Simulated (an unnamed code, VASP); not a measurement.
One calculation of Tl3ICl2, two programs

```
CELL_PARAMETERS angstrom
5.92175 -5.16441 -1.20283
5.92175 5.16441 -1.20283
-4.40603 0.00000 4.85292
ATOMIC_POSITIONS crystal
Tl 0.50000 0.50000 0.50000
Tl 0.81478 0.18522 0.00000
Tl 0.18522 0.81478 0.00000
I 0.50000 0.50000 0.00000
Cl 0.00000 0.50000 0.00000
Cl 0.50000 0.00000 0.00000
```

Alike in both runs: functional PBE; k mesh 2 × 2 × 3; occupations gaussian, width 0.15 eV; no spin polarisation.

The unnamed code relaxed the structure, and its values are those at the end. VASP's run is a single point on that final structure, the one shown.

|  | VASP | unnamed code |
| --- | --- | --- |
| version | VASP 6.6.1 | unnamed code |
| potentials or method | VASP PAW PBE potentials, release 64 (Tl_d, I, Cl) | scalar-relativistic, plane waves, PAW |
| plane-wave cutoff (eV) | 500 | 420 |
| valence electrons in the cell | 60 | 70 |

|  | VASP | unnamed code | unnamed code less VASP |
| --- | --- | --- | --- |
| gap on the k mesh at the Fermi level (eV) | 1.73 | 1.73 | -0.002 |
| least direct gap on the mesh (eV) | 1.87 | 1.86 | -0.003 |
| pressure (GPa) | 0.4 | 0.4 | +0.04 |
| rms of the force components (eV/Å) | 0.003 | 0.004 | +0.0001 |

The functional is the same, so the differences come from potentials, cutoffs and numerics. VASP's potentials hold 60 valence electrons a cell and the unnamed code's 70, so a difference there can come from the potentials and not from the codes.

The k mesh is coarse, so the values compare programs but aren't converged. Neither program's run includes spin-orbit coupling.

Run times:

- unnamed code: 162 s of wall time on 1 thread of an Intel Xeon at 2.5 GHz (Skylake/Cascade Lake), started by `dft run input.yaml --threads 1 --pin off --max-ram 2560MiB --backend cpu --events-out ev --progress --plain --runs-dir out`.

Each time is that of a single run on a host shared with other jobs, which can slow it. The unnamed code's time covers its whole relaxation, of 13 steps. The unnamed code was a development build.
